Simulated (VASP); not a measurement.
# SrVO3: single point with r2SCAN

The system is SrVO3.

```xyz
5
Lattice="3.8414 0.0000 0.0000 0.0000 3.8414 0.0000 0.0000 0.0000 3.8414" Properties=species:S:1:pos:R:3 pbc="T T T"
V     0.0000    0.0000    0.0000
O     1.9207    0.0000    0.0000
O     0.0000    1.9207    0.0000
O     0.0000    0.0000    1.9207
Sr    1.9207    1.9207    1.9207
```

```
Program             : VASP 6.6.1
Task                : single point
Functional          : r2SCAN
Potentials or basis : VASP PAW PBE potentials, release 64 (V_sv, O, Sr_sv)
Cutoff              : 520 eV
k mesh              : 6 × 6 × 6
Occupations         : fermi-dirac, width 0.1 eV
Spin                : no spin polarisation
```

| Property | Result |
| --- | --- |
| Pressure | -1.0 GPa |
| Band gap on the k mesh | zero (an odd number of electrons rules out a gap without spin polarisation) |

Levels at points of the mesh, in eV from the Fermi level:
```csv
k point,band 17,band 18,band 19,band 20,band 21,band 22,band 23,band 24
"(0.00, 0.00, 0.00)",-3.50,-2.64,-2.64,-2.64,-0.87,-0.87,-0.87,1.37
"(0.50, 0.00, 0.00)",-4.79,-4.34,-3.09,-3.09,-0.75,1.03,1.03,1.39
"(0.50, 0.50, 0.00)",-4.37,-3.87,-3.87,-2.33,1.01,1.01,1.40,2.45
"(0.50, 0.50, 0.50)",-6.19,-2.23,-2.23,-2.23,1.62,1.62,1.62,5.72
```

It took 90 s on 1 thread of Oxide Virtual Turin-like Processor, on a shared host, peak memory 0.16 GiB.

Caveat: the PAW data sets were made with another functional, which shifts forces and pressure a little; an odd number of electrons without spin polarisation forces a metal; a magnetic or distorted state may lie lower; the run has no spin polarisation; semilocal functionals often make such compounds metallic where correlation or magnetic order opens a gap, which also shifts bond lengths. With open d or f shells a metallic result of r2SCAN can be an artefact of self-interaction; +U or a hybrid may open a gap.
